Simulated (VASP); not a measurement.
# LiBr (Fm-3m) in VASP: notebook, part 2 of 2

VASP 6.6.1.

### 4 Single point, PBEsol (volume scaled by 1.02)

INCAR reads:

```
SYSTEM = LiBr
PREC = Accurate ; ENCUT = 750
EDIFF = 1E-6 ; ISMEAR = -1
SIGMA = 0.05 ; LREAL = .FALSE.
LASPH = .TRUE. ; NELM = 120
ALGO = Normal ; ISIF = 2
LWAVE = .FALSE. ; LCHARG = .FALSE.
GGA = PS ; NBANDS = 12
GGA_COMPAT = .FALSE.
```

KPOINTS reads:

```
Automatic mesh
0
G
  8 8 8
  0 0 0
```

POSCAR reads:

```
LiBr
1.0
    0.0000000000      2.7688667561      2.7688667561
    2.7688667561      0.0000000000      2.7688667561
    2.7688667561      2.7688667561      0.0000000000
Br Li
1 1
Direct
    0.5000000000      0.5000000000      0.5000000000
    0.0000000000      0.0000000000      0.0000000000
```

Potentials or basis: VASP PAW PBE potentials, release 64 (Br, Li_sv).

Run with:

```sh
> cat potpaw_PBE.64/Br/POTCAR potpaw_PBE.64/Li_sv/POTCAR > POTCAR
> mpirun -np 1 vasp_std > vasp.out
```

OUTCAR:

```text
SYSTEM = LiBr
   PREC = Accurate
   ENCUT = 750
   EDIFF = 1E-6
   ISMEAR = -1
   LREAL = .FALSE.
   LASPH = .TRUE.
   NELM = 120
   ISIF = 2
   GGA = PS

 ion  position               nearest neighbor table
   1  0.500  0.500  0.500-
   2  0.000  0.000  0.000-

  LATTYP: Found a face centered cubic cell.
 ALAT       =     5.5377335122

  Lattice vectors:

 A1 = (   0.0000000000,   2.7688667561,   2.7688667561)
 A2 = (   2.7688667561,   0.0000000000,   2.7688667561)
 A3 = (   2.7688667561,   2.7688667561,   0.0000000000)
[... 533 lines left out ...]
      6       6.9821      0.00000
      7       7.8701      0.00000
      8       9.1902      0.00000
      9      10.5288      0.00000
     10      13.4570      0.00000
     11      13.8596      0.00000
     12      16.5163      0.00000

 [... further k-points ...]
[... 5 lines left out ...]
  --------------------------------------------------------------------------------------
  -------------------------------------------------------------------------------------
  Total       -0.4609227     -0.4609227     -0.4609227      0.0000000      0.0000000     -0.0000000
  in kB      -17.3941213    -17.3941213    -17.3941213      0.0000000      0.0000000     -0.0000000
  external PRESSURE =     -17.3941213 kB  Pullay stress =       0.0000000 kB

 VOLUME and BASIS-vectors are now :
 -----------------------------------------------------------------------------
  energy-cutoff  :      750.00
  volume of cell :       42.46
      direct lattice vectors                 reciprocal lattice vectors
     0.000000000  2.768866756  2.768866756    -0.180579293  0.180579293  0.180579293
     2.768866756  0.000000000  2.768866756     0.180579293 -0.180579293  0.180579293
     2.768866756  2.768866756  0.000000000     0.180579293  0.180579293 -0.180579293

 POSITION                                       TOTAL-FORCE (eV/Angst)
 -----------------------------------------------------------------------------------
      2.76887      2.76887      2.76887        -0.000000     -0.000000      0.000000
      0.00000      0.00000      0.00000         0.000000      0.000000     -0.000000
 -----------------------------------------------------------------------------------
    total drift:                                0.000000      0.000000      0.000000

  FREE ENERGIE OF THE ION-ELECTRON SYSTEM (eV)
  ---------------------------------------------------
  free  energy   TOTEN  =        -6.9191833957 eV

  energy  without entropy=       -6.9191833957  energy(sigma->0) =       -6.91918340
```

stdout:

```text
POSCAR found type information on POSCAR BrLi
 POSCAR found :  2 types and       2 ions
 scaLAPACK will be used
 -----------------------------------------------------------------------------
|                                                                             |
|                                                                             |
|     You enforced a specific xc type in the INCAR file but a different       |
|     I HOPE YOU KNOW WHAT YOU ARE DOING!                                     |
|                                                                             |
 -----------------------------------------------------------------------------

 LDA part: xc-table for (Slater+PW92), standard interpolation
 POSCAR, INCAR and KPOINTS ok, starting setup
 FFT: planning ... GRIDC
 FFT: planning ... GRID_SOFT
 FFT: planning ... GRID
 WAVECAR not read
 entering main loop
```

Wall time 11 s (1 thread of Intel Xeon Platinum 8559C (Emerald Rapids), shared host); peak memory 0.2 GiB.

What came out:

| Item | Value |
| --- | --- |
| Free energy | -6.9192 eV |
| Pressure | -1.7 GPa |
| Band gap on the k mesh | 4.68 eV, direct |

Levels at points of the mesh, in eV from the valence-band top:
```csv
k point,band 2,band 3,band 4,band 5,band 6,band 7,band 8,band 9
"(0.00, 0.00, 0.00)",-13.39,0.00,0.00,0.00,4.68,10.37,10.37,10.37
"(0.50, 0.00, 0.00)",-12.94,-2.84,-0.26,-0.26,5.45,8.02,8.02,11.46
"(0.50, 0.50, 0.00)",-12.76,-2.84,-1.12,-1.12,6.13,6.97,11.32,12.22
```

Caveat: the PAW data sets were made with another functional, which shifts forces and pressure a little.

### 5 Single point, PBEsol (volume scaled by 1.04)

INCAR reads:

```
PREC = Accurate ; ENCUT = 750
EDIFF = 1E-6 ; ISMEAR = -1
SIGMA = 0.05 ; LREAL = F
LASPH = T ; NELM = 120
ALGO = Normal ; ISIF = 2
LWAVE = F ; LCHARG = T
GGA = PS ; LELF = T
LVHAR = T ; NBANDS = 12
GGA_COMPAT = F
```

KPOINTS reads:

```
regular mesh
0
Gamma
  8 8 8
```

POSCAR reads:

```
LiBr
1.0
    0.0000000000      2.7868469141      2.7868469141
    2.7868469141      0.0000000000      2.7868469141
    2.7868469141      2.7868469141      0.0000000000
Br Li
1 1
Direct
    0.5000000000      0.5000000000      0.5000000000
    0.0000000000      0.0000000000      0.0000000000
```

Run with:

```sh
> cat potpaw_PBE.64/Br/POTCAR potpaw_PBE.64/Li_sv/POTCAR > POTCAR
> mpirun -np 1 vasp_std > vasp.out
```

Wall time 13 s (1 thread of Intel Xeon Platinum 8559C (Emerald Rapids), shared host); peak memory 0.2 GiB.

Results (log left out):

* Free energy: -6.9093 eV
* Pressure: -2.1 GPa
* Band gap on the k mesh: 4.61 eV, direct

Levels at points of the mesh, in eV from the valence-band top:
| k point | band 2 | band 3 | band 4 | band 5 | band 6 | band 7 | band 8 | band 9 |
| --- | --- | --- | --- | --- | --- | --- | --- | --- |
| (0.00, 0.00, 0.00) | -13.33 | 0.00 | 0.00 | 0.00 | 4.61 | 10.35 | 10.35 | 10.35 |
| (0.50, 0.00, 0.00) | -12.90 | -2.76 | -0.25 | -0.25 | 5.44 | 8.02 | 8.02 | 11.28 |
| (0.50, 0.50, 0.00) | -12.73 | -2.75 | -1.08 | -1.08 | 6.10 | 7.00 | 11.17 | 12.10 |

Caveat: the PAW data sets were made with another functional, which shifts forces and pressure a little.

### 6 Single point, PBEsol (volume scaled by 1.06)

INCAR reads:

```
ALGO = Normal
EDIFF = 1E-6
ENCUT = 750
GGA = PS
GGA_COMPAT = False
ISIF = 2
ISMEAR = -1
LASPH = True
LCHARG = False
LREAL = False
LWAVE = False
NBANDS = 12
NELM = 120
PREC = Accurate
SIGMA = 0.05
```

KPOINTS reads:

```
k-points
0
Gamma
  8 8 8
```

POSCAR reads:

```
LiBr
1.0
    0.0000000000      2.8045980100      2.8045980100
    2.8045980100      0.0000000000      2.8045980100
    2.8045980100      2.8045980100      0.0000000000
Br Li
1 1
Direct
    0.5000000000      0.5000000000      0.5000000000
    0.0000000000      0.0000000000      0.0000000000
```

Potentials or basis: VASP PAW PBE potentials, release 64 (Br, Li_sv).

Run with:

```sh
> cat potpaw_PBE.64/Br/POTCAR potpaw_PBE.64/Li_sv/POTCAR > POTCAR
> mpirun -np 1 vasp_std > vasp.out
```

OUTCAR:

```text
EDIFF = 1E-6
   ENCUT = 750
   GGA = PS
   ISIF = 2
   ISMEAR = -1
   LASPH = True
   LREAL = False
   NELM = 120
   PREC = Accurate

 ion  position               nearest neighbor table
   1  0.500  0.500  0.500-
   2  0.000  0.000  0.000-

  LATTYP: Found a face centered cubic cell.
 ALAT       =     5.6091960200

  Lattice vectors:

 A1 = (   0.0000000000,   2.8045980100,   2.8045980100)
 A2 = (   2.8045980100,   0.0000000000,   2.8045980100)
 A3 = (   2.8045980100,   2.8045980100,   0.0000000000)

Analysis of symmetry for initial positions (statically):
=====================================================================
 Subroutine PRICEL returns:
 Original cell was already a primitive cell.

 Routine SETGRP: Setting up the symmetry group for a
 face centered cubic supercell.

 Subroutine GETGRP returns: Found 48 space group operations
 (whereof 48 operations were pure point group operations)
 out of a pool of 48 trial point group operations.

The static configuration has the point symmetry O_h .

Analysis of symmetry for dynamics (positions and initial velocities):
=====================================================================
 Subroutine PRICEL returns:
 Original cell was already a primitive cell.

 Routine SETGRP: Setting up the symmetry group for a
 face centered cubic supercell.

 Subroutine GETGRP returns: Found 48 space group operations
 (whereof 48 operations were pure point group operations)
 out of a pool of 48 trial point group operations.

The dynamic configuration has the point symmetry O_h .

 Subroutine INISYM returns: Found 48 space group operations
 (whereof 48 operations are pure point group operations),
 and found     1 'primitive' translations

----------------------------------------------------------------------------------------

                                     Primitive cell

  volume of cell :      44.1206

  direct lattice vectors                    reciprocal lattice vectors
     0.000000000  2.804598010  2.804598010    -0.178278669  0.178278669  0.178278669
     2.804598010  0.000000000  2.804598010     0.178278669 -0.178278669  0.178278669
     2.804598010  2.804598010  0.000000000     0.178278669  0.178278669 -0.178278669

  length of vectors
     3.966300543  3.966300543  3.966300543     0.308787712  0.308787712  0.308787712

  position of ions in fractional coordinates (direct lattice)
     0.500000000  0.500000000  0.500000000
     0.000000000  0.000000000  0.000000000

  ion indices of the primitive-cell ions
   primitive index   ion index
                 1           1
                 2           2

----------------------------------------------------------------------------------------

 KPOINTS: k-points

Automatic generation of k-mesh.
 Grid dimensions read from file:
 generate k-points for:    8    8    8

 Generating k-lattice:

  Cartesian coordinates                     Fractional coordinates (reciprocal lattice)
    -0.022284834  0.022284834  0.022284834     0.125000000  0.000000000  0.000000000
     0.022284834 -0.022284834  0.022284834     0.000000000  0.125000000  0.000000000
     0.022284834  0.022284834 -0.022284834     0.000000000  0.000000000  0.125000000

  Length of vectors
     0.038598464  0.038598464  0.038598464

  Shift w.r.t. Gamma in fractional coordinates (k-lattice)
     0.000000000  0.000000000  0.000000000

 Subroutine IBZKPT returns following result:
 ===========================================

 Found     29 irreducible k-points:

 Following reciprocal coordinates:
            Coordinates               Weight
  0.000000  0.000000  0.000000      1.000000
  0.125000  0.000000  0.000000      8.000000
  0.250000  0.000000  0.000000      8.000000
  0.375000  0.000000  0.000000      8.000000
  0.500000  0.000000  0.000000      4.000000
  0.125000  0.125000  0.000000      6.000000
[... 16 lines left out ...]
  0.500000  0.250000  0.125000     48.000000
 -0.375000  0.250000  0.125000     24.000000
 [... further k-points ...]
   k-points           NKPTS =     29   k-points in BZ     NKDIM =     29   number of bands    NBANDS=     12
   number of dos      NEDOS =    301   number of ions     NIONS =      2
   total plane-waves  NPLWV =  46656
   dimension x,y,z NGX =    36 NGY =   36 NGZ =   36
   dimension x,y,z NGXF=    72 NGYF=   72 NGZF=   72
   ions per type =               1   1
   NGX,Y,Z   is equivalent  to a cutoff of  15.09, 15.09, 15.09 a.u.
   NGXF,Y,Z  is equivalent  to a cutoff of  30.18, 30.18, 30.18 a.u.
 SYSTEM =  unknown system
   PREC   = accura    normal or accurate (medium, high low for compatibility)
   ISTART =      0    job   : 0-new  1-cont  2-samecut
   ICHARG =      2    charge: 1-file 2-atom 10-const
   ISPIN  =      1    spin polarized calculation?
   LNONCOLLINEAR =      F non collinear calculations
   LSORBIT =      F    spin-orbit coupling
   LASPH  =      T    aspherical Exc in radial PAW
   ENCUT  =  750.0 eV  55.12 Ry    7.42 a.u.   8.86  8.86  8.86*2*pi/ulx,y,z
   NELM   =    120;   NELMIN=  2; NELMDL= -5     # of ELM steps
   EDIFF  = 0.1E-05   stopping-criterion for ELM
   LREAL  =      F    real-space projection
   EDIFFG = 0.1E-04   stopping-criterion for IOM
   NSW    =      0    number of steps for IOM
   IBRION =     -1    ionic relax: 0-MD 1-quasi-New 2-CG
   NFREE  =      0    steps in history (QN), initial steepest desc. (CG)
   ISIF   =      2    stress and relaxation
   ISYM   =      2    0-nonsym 1-usesym 2-fastsym
   POTIM  = 0.5000    time-step for ionic-motion
   TEBEG  =    0.0;   TEEND  =   0.0 temperature during run
   PSTRESS=    0.0 pullay stress
   NELECT =      10.0000    total number of electrons
   NUPDOWN=      -1.0000    fix difference up-down
   EMIN   =  10.00;   EMAX   =-10.00  energy-range for DOS
   EFERMI =   0.00;   METHOD = LEGACY
   ISMEAR =    -1;   SIGMA  =   0.05  broadening in eV -4-tet -1-fermi 0-gaus
   EFERMI_NEDOS =   21; number of points for ismear=-14 and -15
   IALGO  =     38    algorithm
   IMIX   =      4    mixing-type and parameters
     AMIX     =   0.40;   BMIX     =  1.00
     AMIX_MAG =   1.60;   BMIX_MAG =  1.00
  volume/ion in A,a.u.               =      22.06       148.87
  Fermi-wavevector in a.u.,A,eV,Ry     =   0.998146  1.886223 13.555431  0.996296
  Thomas-Fermi vector in A             =   2.130350
   LORBIT       =      0    0 simple, 1 ext, 2 COOP (PROOUT), +10 PAW based schemes
   GGA     = PS    functional components
   LHFCALC =     F    Hartree Fock is set to
   AEXX    =    0.0000 exact exchange contribution
   IVDW    =     0    specifies the selected vdW correction
   LEPSILON=     F    determine dielectric tensor
   LRPA    =     F    only Hartree local field effects (RPA)
 non-spin polarized calculation
  energy-cutoff  :      750.00
  volume of cell :       44.12
 maximum number of plane-waves:      2085
   NGX = 17   NGY = 17   NGZ = 17

 number of electron      10.0000000 magnetization

 number of electron       9.9999998 magnetization

 Free energy of the ion-electron system (eV)
  ---------------------------------------------------
  ext. energy  EPLUGINS =         0.00000000
  ---------------------------------------------------
  free energy    TOTEN  =        -6.89747151 eV

  energy without entropy =       -6.89747151  energy(sigma->0) =       -6.89747151

 E-fermi :   1.0380     XC(G=0):  -8.3440

 val. band max:       -0.1565225066   @ k =   0.0000   0.0000   0.0000
 cond. band min:       4.3755667303   @ k =   0.0000   0.0000   0.0000
 fundamental gap:      4.5320892370
 Fermi energy:         1.0380068281

 k-point     1 :       0.0000    0.0000    0.0000
  band No.  band energies     occupation
      1     -43.9256      2.00000
      2     -13.4269      2.00000
      3      -0.1565      2.00000
      4      -0.1565      2.00000
      5      -0.1565      2.00000
      6       4.3756      0.00000
      7      10.1798      0.00000
      8      10.1798      0.00000
      9      10.1798      0.00000
     10      11.7614      0.00000
     11      11.7614      0.00000
     12      11.7614      0.00000
[... 331 lines left out ...]
 k-point    24 :      -0.3750    0.2500    0.1250
  band No.  band energies     occupation
      1     -43.9247      2.00000
      2     -12.9406      2.00000
      3      -2.5717      2.00000
      4      -1.3921      2.00000
      5      -0.7137      2.00000
      6       6.6645      0.00000
      7       7.5592      0.00000
      8       8.8516      0.00000
      9      10.0416      0.00000
     10      13.0424      0.00000
     11      13.3971      0.00000
     12      16.0333      0.00000

 [... further k-points ...]
[... 5 lines left out ...]
  --------------------------------------------------------------------------------------
  -------------------------------------------------------------------------------------
  Total       -0.6802433     -0.6802433     -0.6802433      0.0000000      0.0000000     -0.0000000
  in kB      -24.7020504    -24.7020504    -24.7020504      0.0000000      0.0000000     -0.0000000
  external PRESSURE =     -24.7020504 kB  Pullay stress =       0.0000000 kB

 VOLUME and BASIS-vectors are now :
 -----------------------------------------------------------------------------
  energy-cutoff  :      750.00
  volume of cell :       44.12
      direct lattice vectors                 reciprocal lattice vectors
     0.000000000  2.804598010  2.804598010    -0.178278669  0.178278669  0.178278669
     2.804598010  0.000000000  2.804598010     0.178278669 -0.178278669  0.178278669
     2.804598010  2.804598010  0.000000000     0.178278669  0.178278669 -0.178278669

 POSITION                                       TOTAL-FORCE (eV/Angst)
 -----------------------------------------------------------------------------------
      2.80460      2.80460      2.80460         0.000000      0.000000     -0.000000
      0.00000      0.00000      0.00000        -0.000000     -0.000000      0.000000
 -----------------------------------------------------------------------------------
    total drift:                                0.000000      0.000000      0.000000

  FREE ENERGIE OF THE ION-ELECTRON SYSTEM (eV)
  ---------------------------------------------------
  free  energy   TOTEN  =        -6.8974715096 eV

  energy  without entropy=       -6.8974715096  energy(sigma->0) =       -6.89747151
```

OSZICAR:

```text
N       E                     dE             d eps       ncg     rms          rms(c)
DAV:   1     0.512191230602E+02    0.51219E+02   -0.49392E+03   696   0.970E+02
DAV:   2    -0.329990610614E+01   -0.54519E+02   -0.51158E+02   880   0.151E+02
DAV:   3    -0.683078477888E+01   -0.35309E+01   -0.35187E+01   912   0.398E+01
DAV:   4    -0.693596480104E+01   -0.10518E+00   -0.10512E+00   980   0.645E+00
DAV:   5    -0.693683438208E+01   -0.86958E-03   -0.86956E-03   904   0.598E-01    0.194E+00
DAV:   6    -0.689865438294E+01    0.38180E-01   -0.64953E-02   884   0.112E+00    0.114E+00
DAV:   7    -0.689619537599E+01    0.24590E-02   -0.34662E-02  1012   0.923E-01    0.397E-01
DAV:   8    -0.689745617143E+01   -0.12608E-02   -0.29677E-03   840   0.358E-01    0.543E-02
DAV:   9    -0.689745487893E+01    0.12925E-05   -0.11231E-04   856   0.757E-02    0.233E-02
DAV:  10    -0.689747073016E+01   -0.15851E-04   -0.25570E-05   812   0.353E-02    0.843E-03
DAV:  11    -0.689747150963E+01   -0.77947E-06   -0.26777E-06   888   0.992E-03
   1 F= -.68974715E+01 E0= -.68974715E+01  d E =-.560566E-11
```

Run time: 12 s. Hardware: 1 thread of Intel Xeon Platinum 8559C (Emerald Rapids), shared host; peak memory 0.2 GiB.

Results:

```yaml
Free_energy: -6.8975 eV
Pressure: -2.5 GPa
Band_gap_on_the_k_mesh: 4.53 eV, direct
```

Caveat: the PAW data sets were made with another functional, which shifts forces and pressure a little.

### 7 Summary

```tsv
cell	gap on the mesh (eV)	pressure (GPa)
a = 3.837 Å, angles 60.0°, 2 atoms	4.95	-0.3
a = 3.864 Å, angles 60.0°, 2 atoms	4.85	-0.8
a = 3.916 Å, angles 60.0°, 2 atoms	4.68	-1.7
a = 3.941 Å, angles 60.0°, 2 atoms	4.61	-2.1
a = 3.966 Å, angles 60.0°, 2 atoms	4.53	-2.5
```

Alike in all rows: task single point; level PBEsol; potentials or basis VASP PAW PBE potentials, release 64 (Br, Li_sv); no spin polarisation; k mesh 8 × 8 × 8; cutoff (eV) 750; smearing fermi-dirac 0.05 eV.

Caveats: the PAW data sets were made with another functional, which shifts forces and pressure a little.

Total energies depend on the potentials used, so only differences within one code and one set of settings carry meaning.
